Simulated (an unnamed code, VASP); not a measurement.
One calculation of ZrS2, two programs

```
Zr S
1.0
     3.54194    0.00000    0.00000
    -1.77097    3.06741    0.00000
     0.00000    0.00000   32.00000
Zr S
1 2
Direct
  0.00000 0.00000 0.50000
  0.33333 0.66667 0.54922
  0.33333 0.66667 0.45078
```

Alike in both runs: functional PBE; dispersion D3(BJ); k mesh 6 × 6 × 1; occupations gaussian, width 0.1 eV; no spin polarisation.

The unnamed code relaxed the structure, and its values are those at the end. VASP's run is a single point on that final structure, the one shown.

|  | VASP | unnamed code |
| --- | --- | --- |
| version | VASP 6.6.1 | unnamed code |
| potentials or method | VASP PAW PBE potentials, release 64 (Zr_sv, S) | scalar-relativistic, plane waves, PAW |
| plane-wave cutoff (eV) | 400 | 420 |
| valence electrons in the cell | 24 | 24 |

|  | VASP | unnamed code | unnamed code less VASP |
| --- | --- | --- | --- |
| gap on the k mesh at the Fermi level (eV) | 1.08 | 1.07 | -0.010 |
| least direct gap on the mesh (eV) | 1.24 | 1.23 | -0.010 |
